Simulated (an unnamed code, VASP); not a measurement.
**Two plane-wave programs on Sc2GaAs3**

```
Sc Ga As
1.0
     4.49495    0.00000    0.00000
    -2.24748    3.89274    0.00000
     0.00000    0.00000    8.14174
Sc Ga As
2 1 3
Direct
  0.00000 0.00000 0.67513
  0.00000 0.00000 0.32487
  0.33333 0.66667 0.00000
  0.33333 0.66667 0.50000
  0.66667 0.33333 0.50000
  0.00000 0.00000 0.00000
```

Alike in both runs: functional PBE; k mesh 12 × 12 × 6; occupations gaussian, width 0.1 eV; no spin polarisation.

The unnamed code relaxed the structure, and its values are those at the end. VASP's run is a single point on that final structure, the one shown.

```csv
,VASP,unnamed code
version,VASP 6.6.1,unnamed code
potentials or method,"VASP PAW PBE potentials, release 64 (Sc_sv, Ga_d, As)","scalar-relativistic, plane waves, PAW"
plane-wave cutoff (eV),500,420
valence electrons in the cell,50,80
```

The unnamed code gave:

| Quantity | Value |
| --- | --- |
| gap on the k mesh at the Fermi level (eV) | none |
| pressure (GPa) | 0.0 |

Question: What did VASP give for the same quantities?

Answer: gap on the k mesh at the Fermi level (eV): none; pressure (GPa): 0.2.

A gap of «none» marks a metal or a gap that the smearing closes. With one functional, cell and mesh, what is left measures potentials, basis and numerics. VASP's potentials hold 50 valence electrons a cell and the unnamed code's 80, so a difference there can come from the potentials and not from the codes.

Time and hardware:

|  | unnamed code | VASP |
| --- | --- | --- |
| wall time | 7.6 min | not given |
| run on | 1 thread | 1 core |
| processor | Intel Xeon at 2.5 GHz (Skylake/Cascade Lake) | Intel Xeon 6975P-C (Granite Rapids) |
| launch command | `dft run input.yaml --threads 1 --pin off --max-ram 2560MiB --backend cpu --events-out ev --progress --plain --runs-dir out` | `mpirun -np 1 vasp_std > vasp.out` |

Each time is that of a single run on a shared host, so it is rough. The unnamed code's time covers its whole relaxation, of 5 steps. The unnamed code was a development build.
